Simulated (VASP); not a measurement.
Crystal: TiS2.

```xyz
3
Lattice="3.4120 0.0000 0.0000 -1.7060 2.9549 0.0000 0.0000 0.0000 5.6950" Properties=species:S:1:pos:R:3 pbc="T T T"
Ti    0.0000    0.0000    0.0000
S     0.0000    1.9699    1.4238
S     1.7060    0.9850    4.2713
```

| Property | Result |
| --- | --- |
| Program | VASP 6.6.1 |
| Task | relaxation of cell and atoms |
| Functional | PBE |
| Potentials or basis | VASP PAW PBE potentials, release 64 (Ti_sv, S) |
| Cutoff | 500 eV |
| k mesh | 18 × 18 × 8 |
| Occupations | gaussian, width 0.1 eV |
| Spin | no spin polarisation |

At the start: pressure 0.4 GPa; volume 19.14 Å³/atom.

Problem. How do energy, volume and symmetry change on relaxing?

Solution. Over 13 steps the energy falls by 10.1 meV/atom and the volume is 21.03 Å³/atom (+9.9 %); space group P-3m1 (No. 164, to 0.1 Å) before and after.

The path:
| step | energy change (eV) | largest force (eV/Å) | pressure (GPa) | volume (Å³) |
| --- | --- | --- | --- | --- |
| 1 | 0.0000 | 0.1412 | 0.35 | 57.42 |
| 2 | -0.0037 | 0.1490 | 0.21 | 57.77 |
| 3 | -0.0124 | 0.1714 | -0.25 | 58.81 |
| 4 | -0.0218 | 0.2143 | -0.96 | 60.92 |
| 5 | -0.0245 | 0.1398 | -0.47 | 60.89 |
| 6 | -0.0265 | 0.0101 | 0.37 | 60.85 |
| 7 | -0.0266 | 0.0018 | 0.44 | 60.84 |
| 8 | -0.0270 | 0.0094 | 0.45 | 61.01 |
| 9 | -0.0281 | 0.0333 | 0.45 | 61.50 |
| 10 | -0.0292 | 0.0827 | 0.51 | 62.48 |
| 11 | -0.0298 | 0.0602 | -0.46 | 63.40 |
| 12 | -0.0301 | 0.0054 | -0.09 | 63.05 |
| 13 | -0.0302 | 0.0128 | -0.07 | 63.08 |

Final structure:
```
CELL_PARAMETERS angstrom
3.41586 0.00000 0.00000
-1.70793 2.95822 0.00000
0.00000 0.00000 6.24225
ATOMIC_POSITIONS crystal
Ti 0.00000 0.00000 0.00000
S 0.33333 0.66667 0.22736
S 0.66667 0.33333 0.77264
```

Caveat: this functional lacks dispersion, which binds layers or chains, so the pressure and a relaxed spacing across them are unreliable.

Cost: the PBE cell relaxation behind this (3 atoms in its input) took 67 min of wall time on one MPI rank of AMD EPYC 9755. Command: `mpirun -np 1 vasp_std > vasp.out`. The host was shared, so the time is rough.
